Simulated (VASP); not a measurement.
N:

```
N
1.0
     4.08406    0.00000    0.00000
     0.00000    4.08406    0.00000
     0.00000    0.00000    5.34591
N
4
Cartesian
  1.6511 2.4330 2.6730
  0.3909 0.3909 0.0000
  2.4330 1.6511 2.6730
  3.6931 3.6931 0.0000
```

Base run:

* Program: VASP 6.6.1
* Functional: PBE-based screened hybrid with 25 % exact exchange
* Potentials or basis: VASP PAW PBE potentials, release 64 (N)
* Cutoff: 520 eV
* k mesh: 4 × 4 × 3
* Occupations: fermi-dirac, width 0.05 eV
* Spin: no spin polarisation

Its results: band gap on the k mesh 9.19 eV (least direct gap 9.40 eV); pressure -0.6 GPa; largest force 0.607 eV/Å.

After a change of settings the same cell gave: band gap on the k mesh 8.70 eV (least direct gap 8.90 eV); pressure -0.8 GPa; largest force 0.406 eV/Å. Which change was it?
A. functional from PBE-based screened hybrid with 25 % exact exchange to r2SCAN-based global hybrid with 10 % exact exchange; share of exact exchange from 0.25 to 0.1
B. screening parameter from 0.2 1/Å to 0.3 1/Å
C. potentials or basis from VASP PAW PBE potentials, release 64 (N) to VASP PAW PBE potentials, release 64 (N_h); cutoff from 520 eV to 1000 eV; screening parameter from 0.2 1/Å to 0.4 1/Å

A.

Caveats: the standard files for N, O and F lose accuracy on very short bonds; the PAW data sets were made with another functional, which shifts forces and pressure a little; this functional lacks dispersion, which holds the molecules together, so the pressure and a relaxed volume are unreliable (at least some runs).

Cost: 4 timed runs behind this (inputs of 4 atoms) needed 4.1 to 17 min of wall time each, on one MPI rank of various Intel Xeon processors. Launch command: `mpirun -np 1 vasp_std > vasp.out`. The hosts were shared with other jobs, which can slow a run.
